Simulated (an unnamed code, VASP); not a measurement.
## One calculation of Ir, two programs

File INCAR:

```
SYSTEM = Ir
ALGO = Normal
EDIFF = 1E-7
ENCUT = 520
ISIF = 2
ISMEAR = -1
ISPIN = 2
LASPH = .True.
LCHARG = .True.
LELF = .True.
LMAXMIX = 4
LORBIT = 11
LREAL = .False.
LVHAR = .True.
LWAVE = .False.
MAGMOM = 1
NBANDS = 14
NELM = 150
PREC = Accurate
SIGMA = 0.05
```

The input KPOINTS:

```
k-points
0
Gamma
  23 23 23
  0 0 0
```

POSCAR

```
Ir
1.0
    0.0000000000      1.9553514337      1.9553514337
    1.9553514337      0.0000000000      1.9553514337
    1.9553514337      1.9553514337      0.0000000000
Ir
1
Direct
    0.0000000000      0.0000000000      0.0000000000
```

Input for the unnamed code:

```yaml
crystal:
  lattice:
    - [0.0, 1.9553514337, 1.9553514337]
    - [1.9553514337, 0.0, 1.9553514337]
    - [1.9553514337, 1.9553514337, 0.0]
  atoms:
    - { symbol: Ir, position: [0.0, 0.0, 0.0], spin: 1.0 }
hamiltonian:
  xc: lda
  pseudopotentials:
    kind: paw
    paw:
      Ir: "pseudopotentials/Ir.paw"
basis:
  ecutwfc: 420
  fft_grid_basis: typed
kpoints:
  mp_grid: { grid: [23, 23, 23], shift: [0, 0, 0] }
magnetization:
  spin_polarized: true
scf:
  occupations: { method: fermi_dirac, width: 0.05 }
output:
  stress: true
```

Alike in both runs: task single point; functional LDA; k mesh 23 × 23 × 23; occupations fermi-dirac, width 0.05 eV; collinear spin.

```csv
,VASP,unnamed code
version,VASP 6.6.1,unnamed code
potentials or method,"VASP PAW LDA potentials, release 64 (Ir)","plane waves (420 eV) with PAW, scalar-relativistic"
plane-wave cutoff (eV),520,420
valence electrons in the cell,9,17
```

```tsv
	VASP	unnamed code	unnamed code less VASP
pressure (GPa)	-24.0	-25.9	-1.83
net moment per atom (μB)	0.00	0.00	0.000
```

The unnamed code warns that its potentials were made for another functional, while VASP's fit it. LDA's correlation is that of Perdew and Zunger in VASP and of Perdew and Wang (1992) in the unnamed code. VASP's potentials hold 9 valence electrons a cell and the unnamed code's 17, so a difference there can come from the potentials and not from the codes. The unnamed code's warnings: seeded moment not kept.

Spin-orbit coupling is off throughout.
